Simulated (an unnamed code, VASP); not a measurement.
**Si: VASP beside the unnamed code**

The input POSCAR:

```
Si
1.0
    0.0000000000      2.7736993355      2.7736993355
    2.7736993355      0.0000000000      2.7736993355
    2.7736993355      2.7736993355      0.0000000000
Si
2
Direct
    0.7500000000      0.7500000000      0.7500000000
    0.5000000000      0.5000000000      0.5000000000
```

The input INCAR.step1:

```
  ALGO = Normal
  EDIFF = 1E-5
  ENCUT = 520
  GGA = PE
  ISIF = 2
  ISMEAR = 0
  LASPH = T
  LCHARG = F
  LREAL = F
  LWAVE = T
  NBANDS = 11
  NELM = 60
  PREC = Accurate
  SIGMA = 0.02
```

File INCAR.step2:

```
  ALGO = Normal
  EDIFF = 1E-6
  ENCUT = 520
  GGA = PE
  HFSCREEN = 0.2079
  ISIF = 2
  ISMEAR = 0
  ISTART = 1
  LASPH = T
  LCHARG = F
  LHFCALC = T
  LREAL = F
  LWAVE = F
  NBANDS = 11
  NELM = 60
  PREC = Accurate
  PRECFOCK = Normal
  SIGMA = 0.02
```

File KPOINTS:

```
k-points
0
Gamma
  6 6 6
```

Input for the unnamed code:

```yaml
crystal:
  lattice:
    - [0.0, 2.7736993355, 2.7736993355]
    - [2.7736993355, 0.0, 2.7736993355]
    - [2.7736993355, 2.7736993355, 0.0]
  atoms:
    - { symbol: Si, position: [0.75, 0.75, 0.75] }
    - { symbol: Si, position: [0.5, 0.5, 0.5] }
basis:
  ecutwfc: 420
kpoints:
  mp_grid: { grid: [6, 6, 6] }
hamiltonian:
  xc: hse06
scf:
  occupations: { method: gaussian, width: 0.02 }
output:
  forces: true
  stress: true
  eigenvalues: true
```

Alike in both runs: task single point; functional HSE06; k mesh 6 × 6 × 6; occupations gaussian, width 0.02 eV; no spin polarisation.

```csv
,VASP,unnamed code
version,VASP 6.6.1,unnamed code
potentials or method,"VASP PAW PBE potentials, release 64 (Si)","scalar-relativistic, plane waves, PAW"
plane-wave cutoff (eV),520,420
valence electrons in the cell,8,8
```

```tsv
	VASP	unnamed code	unnamed code less VASP
gap on the k mesh at the Fermi level (eV)	1.39	1.38	-0.011
least direct gap on the mesh (eV)	3.24	3.24	-0.006
pressure (GPa)	-5.4	-5.1	+0.30
```

The unnamed code's warnings: stress exchange threshold loose, stress scf threshold loose.

Run times:

|  | VASP | unnamed code |
| --- | --- | --- |
| wall time | not given | 4.6 s |
| run on | 1 core | 4 threads |
| processor | Intel Xeon 6975P-C (Granite Rapids) | Arm Neoverse V2 |
| launch command | `mpirun -np 1 vasp_std > vasp.out` | `dft run input.yaml --threads 4 --pin off --max-ram 10240MiB --backend cpu --events-out ev --progress --plain --runs-dir out` |

Each run was timed once on a host shared with other jobs, which can slow it. A time includes anything else that the run computed. The unnamed code was a development build.
